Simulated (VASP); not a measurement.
# ScSi2 (P6/mmm) in VASP: further runs, part 2 of 2

VASP 6.6.1. Earlier steps stand in the parts before.

## (4) Single point, r2SCAN+rVV10 (16.66 Å³/atom)

This run uses another cell than the first one, of 16.66 Å³/atom.

POSCAR

```
ScSi2
1.0
    3.9850946369      0.0000000000      0.0000000000
   -1.9925473184      3.4511931920      0.0000000000
    0.0000000000      0.0000000000      3.6343461282
Sc Si
1 2
Direct
    0.0000000000      0.0000000000      0.0000000000
    0.3333333333      0.6666666667      0.5000000000
    0.6666666667      0.3333333333      0.5000000000
```

INCAR.step1

```
SYSTEM = ScSi2
  ALGO = Normal
  EDIFF = 1E-5
  ENCUT = 550
  GGA = PE
  GGA_COMPAT = .FALSE.
  ISMEAR = 0
  LASPH = .TRUE.
  LCHARG = .FALSE.
  LREAL = .FALSE.
  LWAVE = .TRUE.
  NBANDS = 16
  NELM = 120
  PREC = Accurate
  SIGMA = 0.05
```

INCAR.step2

```
SYSTEM = ScSi2
  ALGO = Normal
  BPARAM = 11.95
  CPARAM = 0.0093
  EDIFF = 1E-6
  ENCUT = 550
  GGA_COMPAT = .FALSE.
  ISIF = 2
  ISMEAR = 0
  ISTART = 1
  IVDW_NL = 2
  LASPH = .TRUE.
  LCHARG = .TRUE.
  LELF = .TRUE.
  LMIXTAU = .TRUE.
  LREAL = .FALSE.
  LUSE_VDW = .TRUE.
  LVHAR = .TRUE.
  LWAVE = .FALSE.
  METAGGA = R2SCAN
  NBANDS = 16
  NELM = 120
  PREC = Accurate
  SIGMA = 0.05
```

KPOINTS

```
k-points
0
G
  8 8 6
  0 0 0
```

Potentials or basis: VASP PAW PBE potentials, release 64 (Sc_sv, Si).

The run is started by

```bash
cat potpaw_PBE.64/Sc_sv/POTCAR potpaw_PBE.64/Si/POTCAR > POTCAR
cp INCAR.step1 INCAR
mpirun -np 1 vasp_std > vasp.out
cp INCAR.step2 INCAR
mpirun -np 1 vasp_std > vasp.out
```

OUTCAR:

```text
SYSTEM = ScSi2
   BPARAM = 11.95
   EDIFF = 1E-6
   ENCUT = 550
   ISIF = 2
   ISMEAR = 0
   ISTART = 1
   IVDW_NL = 2
   LASPH = .TRUE.
   LREAL = .FALSE.
   METAGGA = R2SCAN
   NELM = 120
   PREC = Accurate

 ion  position               nearest neighbor table
   1  0.000  0.000  0.000-   2 2.93   3 2.93   2 2.93   3 2.93   2 2.93   2 2.93   3 2.93   3 2.93
                             3 2.93   3 2.93   2 2.93   2 2.93
   2  0.333  0.667  0.500-   3 2.30   3 2.30   3 2.30   1 2.93   1 2.93   1 2.93   1 2.93   1 2.93
                             1 2.93
   3  0.667  0.333  0.500-   2 2.30   2 2.30   2 2.30   1 2.93   1 2.93   1 2.93   1 2.93   1 2.93
                             1 2.93

  LATTYP: Found a hexagonal cell.
 ALAT       =     3.9850946369
 C/A-ratio  =     0.9119848986

  Lattice vectors:

 A1 = (   3.9850946369,   0.0000000000,   0.0000000000)
 A2 = (  -1.9925473184,   3.4511931920,   0.0000000000)
 A3 = (   0.0000000000,   0.0000000000,   3.6343461282)

Analysis of symmetry for initial positions (statically):
=====================================================================
 Subroutine PRICEL returns:
 Original cell was already a primitive cell.

[... 177 lines left out ...]
 fundamental gap:      0.0258590335
 Fermi energy:         8.1367218132

 k-point     1 :       0.0000    0.0000    0.0000
  band No.  band energies     occupation
      1     -43.7642      2.00000
      2     -21.4621      2.00000
      3     -21.4621      2.00000
      4     -21.4047      2.00000
      5      -5.3577      2.00000
      6       4.2263      2.00000
[... 433 lines left out ...]
      3     -21.4696      2.00000
      4     -21.4647      2.00000
      5      -3.0887      2.00000
      6       0.1557      2.00000
[... 8 lines left out ...]
     15      12.4934      0.00000
     16      12.9659      0.00000

 [... further k-points ...]

------------------------ aborting loop because EDIFF is reached ----------------------------------------

  FORCE on cell =-STRESS in cart. coord.  units (eV):
  Direction    XX          YY          ZZ          XY          YZ          ZX
  --------------------------------------------------------------------------------------
  -------------------------------------------------------------------------------------
  Total        0.0926749      0.0926749      0.1287355      0.0000000      0.0000000      0.0000000
  in kB        2.9705617      2.9705617      4.1264316      0.0000000      0.0000000      0.0000000
  external PRESSURE =       3.3558516 kB  Pullay stress =       0.0000000 kB

 VOLUME and BASIS-vectors are now :
 -----------------------------------------------------------------------------
  energy-cutoff  :      550.00
  volume of cell :       49.98
      direct lattice vectors                 reciprocal lattice vectors
     3.985094637  0.000000000  0.000000000     0.250935070  0.144877430  0.000000000
    -1.992547318  3.451193192  0.000000000     0.000000000  0.289754860  0.000000000
     0.000000000  0.000000000  3.634346128     0.000000000  0.000000000  0.275152659

 POSITION                                       TOTAL-FORCE (eV/Angst)
 -----------------------------------------------------------------------------------
      0.00000      0.00000      0.00000        -0.000000      0.000000     -0.000000
     -0.00000      2.30080      1.81717         0.000000      0.000000     -0.000000
      1.99255      1.15040      1.81717         0.000000     -0.000000      0.000000
 -----------------------------------------------------------------------------------
    total drift:                                0.000000     -0.000000      0.000000

  FREE ENERGIE OF THE ION-ELECTRON SYSTEM (eV)
  ---------------------------------------------------
  free  energy   TOTEN  =       -29.6549140343 eV

  energy  without entropy=      -29.6501477353  energy(sigma->0) =      -29.65253088
```

OSZICAR.step1:

```text
N       E                     dE             d eps       ncg     rms          rms(c)
DAV:   1     0.118673358878E+03    0.11867E+03   -0.83209E+03  1280   0.115E+03
DAV:   2    -0.143805713126E+02   -0.13305E+03   -0.12947E+03  1312   0.323E+02
DAV:   3    -0.199696003992E+02   -0.55890E+01   -0.54473E+01  1992   0.638E+01
DAV:   4    -0.200900146306E+02   -0.12041E+00   -0.12027E+00  1656   0.940E+00
DAV:   5    -0.200935953193E+02   -0.35807E-02   -0.35802E-02  1936   0.153E+00    0.941E+00
DAV:   6    -0.182051188736E+02    0.18885E+01   -0.67530E+00  2112   0.252E+01    0.364E+00
DAV:   7    -0.181880260475E+02    0.17093E-01   -0.20786E-01  1552   0.324E+00    0.219E+00
DAV:   8    -0.181737219668E+02    0.14304E-01   -0.31438E-02  1864   0.173E+00    0.394E-01
DAV:   9    -0.181730614080E+02    0.66056E-03   -0.90006E-03  1952   0.101E+00    0.172E-01
DAV:  10    -0.181732802753E+02   -0.21887E-03   -0.55575E-03  1904   0.744E-01    0.120E-01
DAV:  11    -0.181728852607E+02    0.39501E-03   -0.24515E-03  1872   0.500E-01    0.223E-02
DAV:  12    -0.181728797758E+02    0.54849E-05   -0.39085E-05  1624   0.612E-02
   1 F= -.18172880E+02 E0= -.18170812E+02  d E =-.413491E-02
```

Run time: 3.3 min. Hardware: 1 thread of Intel Xeon (Emerald Rapids), shared host; peak memory 0.29 GiB.

What came out:

```yaml
Free_energy: -29.6549 eV
Pressure: 0.3 GPa
Band_gap_on_the_k_mesh: zero (an odd number of electrons rules out a gap without spin polarisation)
```

Stress tensor (GPa, compression positive):
```
0.30 0.00 0.00
0.00 0.30 0.00
0.00 0.00 0.41
```

Caveat: the PAW data sets were made with another functional, which shifts forces and pressure a little; an odd number of electrons without spin polarisation forces a metal; a magnetic or distorted state may lie lower.

## (5) Single point, RPBE (18.04 Å³/atom)

This run uses another cell than the first one, of 18.04 Å³/atom.

INCAR

```
ALGO = Normal
EDIFF = 1E-6
ENCUT = 500
GGA = RP
GGA_COMPAT = False
ISIF = 2
ISMEAR = 0
LASPH = True
LCHARG = True
LELF = True
LREAL = False
LVHAR = True
LWAVE = False
NBANDS = 16
NELM = 120
PREC = Accurate
SIGMA = 0.05
```

KPOINTS

```
k-points
0
Gamma
  8 8 6
```

POSCAR

```
ScSi2
1.0
    4.0821054842      0.0000000000      0.0000000000
   -2.0410527421      3.5352070503      0.0000000000
    0.0000000000      0.0000000000      3.7507943763
Sc Si
1 2
Direct
    0.0000000000      0.0000000000      0.0000000000
    0.3333333333      0.6666666667      0.5000000000
    0.6666666667      0.3333333333      0.5000000000
```

The run is started by

```bash
cat potpaw_PBE.64/Sc_sv/POTCAR potpaw_PBE.64/Si/POTCAR > POTCAR
mpirun -np 1 vasp_std > vasp.out
```

Wall time 26 s (1 thread of Intel Xeon (Emerald Rapids), shared host); peak memory 0.18 GiB.

Results (log left out):

```yaml
Free_energy: -17.2352 eV
Pressure: -2.8 GPa
Band_gap_on_the_k_mesh: zero (an odd number of electrons rules out a gap without spin polarisation)
```

Stress tensor (GPa, compression positive):
```
-2.88  0.00  0.00
 0.00 -2.88  0.00
 0.00  0.00 -2.66
```

Levels at points of the mesh, in eV from the Fermi level:
```tsv
k point	band 8	band 9	band 10	band 11	band 12	band 13
(0.00, 0.00, 0.00)	-1.83	-1.22	-1.01	0.71	0.71	1.57
(0.50, 0.00, 0.00)	-2.55	-1.70	1.11	1.46	1.63	1.91
(0.00, 0.00, 0.50)	-2.35	-1.16	-1.16	0.10	0.32	0.32
(0.50, 0.00, 0.50)	-3.89	-3.30	-0.51	1.99	2.25	2.63
```

Caveat: the PAW data sets were made with another functional, which shifts forces and pressure a little; an odd number of electrons without spin polarisation forces a metal; a magnetic or distorted state may lie lower.

## (6) Overview

| level | cell | cutoff (eV) | gap on the mesh (eV) | pressure (GPa) |
| --- | --- | --- | --- | --- |
| RPBE | a = 4.065, b = 4.065, c = 3.649 Å, angles 90.0, 90.0, 120.0°, 3 atoms | 500 | none | -0.4 |
| PBE+D3(BJ) | a = 3.913, b = 3.913, c = 3.385 Å, angles 90.0, 90.0, 120.0°, 3 atoms | 500 | none | 9.1 |
| r2SCAN+rVV10 | a = 3.985, b = 3.985, c = 3.634 Å, angles 90.0, 90.0, 120.0°, 3 atoms | 550 | none | 0.3 |
| RPBE | a = 4.082, b = 4.082, c = 3.751 Å, angles 90.0, 90.0, 120.0°, 3 atoms | 500 | none | -2.8 |

Alike in all rows: task single point; potentials or basis VASP PAW PBE potentials, release 64 (Sc_sv, Si); no spin polarisation; k mesh 8 × 8 × 6; smearing gaussian 0.05 eV.

Caveats: an odd number of electrons without spin polarisation forces a metal; a magnetic or distorted state may lie lower; the PAW data sets were made with another functional, which shifts forces and pressure a little (at least some runs); three body term missing (at least some runs); the cell stands under pressure (at least some runs).

Absolute energies hang on the potentials; compare differences alone.

The gap in the log of VASP goes by the Fermi energy; the results here count the filled bands.